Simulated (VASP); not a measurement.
Input of a VASP 6.6.1 run:

The input INCAR:

```
PREC     = Accurate       # precision mode
ENCUT    = 500            # plane-wave cutoff, eV
EDIFF    = 1E-6           # SCF threshold, eV
ISMEAR   = 0              # smearing method
SIGMA    = 0.01           # smearing width, eV
LREAL    = F              # projectors in reciprocal space
LASPH    = T              # aspherical terms in the spheres
NELM     = 120            # most SCF steps
ALGO     = Normal         # electronic algorithm
ISIF     = 2              # what is computed and relaxed
LWAVE    = F              # write WAVECAR
LCHARG   = F              # write CHGCAR
GGA      = PE             # functional
NBANDS   = 11             # bands
GGA_COMPAT= F
```

The input KPOINTS:

```
Automatic mesh
0
Gamma
  10 10 10
```

POSCAR

```
BAs
1.0
    0.0000000000      2.4107944232      2.4107944232
    2.4107944232      0.0000000000      2.4107944232
    2.4107944232      2.4107944232      0.0000000000
B As
1 1
Direct
    0.0000000000      0.0000000000      0.0000000000
    0.7500000000      0.7500000000      0.7500000000
```

Potentials or basis: VASP PAW PBE potentials, release 64 (B, As).

Run with:

```bash
$ cat potpaw_PBE.64/B/POTCAR potpaw_PBE.64/As/POTCAR > POTCAR
$ mpirun -np 1 vasp_std > vasp.out
```

(1) What does it give for the pressure?

(2) Predict the band gap on the k mesh.

Results:

(1) -0.4 GPa.

(2) 1.20 eV (least direct gap 3.24 eV).

Cost: the PBE single point behind this (2 atoms in its input) took 12 s of wall time on one MPI rank of AMD EPYC 7R13 (Zen 3). The host was shared, so the time is rough.
